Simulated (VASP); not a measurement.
Set up this calculation in VASP 6.6.1, as the native input.

* Task: single point
* Functional: PBE
* Potentials or basis: VASP PAW PBE potentials, release 64 (Mg, Ti_sv, N)
* Cutoff: 600 eV
* k mesh: 4 × 4 × 2
* Occupations: gaussian, width 0.15 eV
* Spin: collinear spin
* Starting moments: [0.0, 0.0, 1.0, 0.0, 0.0] μB
* Dipole correction: no
* Further INCAR settings: ALGO = Normal; EDIFF = 1e-06; NBANDS = 25

The structure of Mg2TiN2 lies in POSCAR:

```
Mg2TiN2
1.0
    3.0580707663      0.0000000027      0.0000000000
   -1.5290353855      2.6483669688      0.0000000000
    0.0000000000      0.0000000000      7.5858470213
Mg Ti N
2 1 2
Direct
    0.6666666667      0.3333333333      0.3209157769
    0.3333333333      0.6666666667      0.6790842231
    0.0000000000      0.0000000000      0.0000000000
    0.6666666667      0.3333333333      0.8436748128
    0.3333333333      0.6666666667      0.1563251872
```

The cell was generated, and may not be a known phase.

These files were run (other wordings do the same):

INCAR

```
PREC     = Accurate       # precision mode
ENCUT    = 600            # plane-wave cutoff, eV
EDIFF    = 1E-6           # SCF threshold, eV
ISMEAR   = 0              # smearing method
SIGMA    = 0.15           # smearing width, eV
LREAL    = False          # projectors in reciprocal space
LASPH    = True           # aspherical terms in the spheres
NELM     = 200            # most SCF steps
ALGO     = Normal         # electronic algorithm
ISIF     = 2              # what is computed and relaxed
LWAVE    = False          # write WAVECAR
LCHARG   = False          # write CHGCAR
ISPIN    = 2              # spin polarisation
MAGMOM   = 0 0 1 0 0      # initial moments
LORBIT   = 11             # projections on sites
LMAXMIX  = 4              # l up to which the mixer works
GGA      = PE             # functional
NBANDS   = 25             # bands
GGA_COMPAT= False
```

KPOINTS

```
regular mesh
0
Gamma
  4 4 2
```

Potentials or basis: VASP PAW PBE potentials, release 64 (Mg, Ti_sv, N).

The run is started by

```sh
$ cat potpaw_PBE.64/Mg/POTCAR potpaw_PBE.64/Ti_sv/POTCAR potpaw_PBE.64/N/POTCAR > POTCAR
$ mpirun -np 1 vasp_std > vasp.out
```

It gave:

```json
{
  "Pressure": "-0.7 GPa",
  "Largest force": "0.067 eV/Å",
  "Band gap on the k mesh": "0.57 eV (least direct gap 0.76 eV)",
  "Net moment": "0.00 μB per cell",
  "Valence electrons inside the program's atomic spheres": "Mg 0.39; Ti 10.26; N 3.72"
}
```

Caveat: the k points lie up to 0.59 Å⁻¹ apart.

Wall time 35 s on 1 thread of Intel Xeon 8481C, on a shared host, peak memory 0.22 GiB.
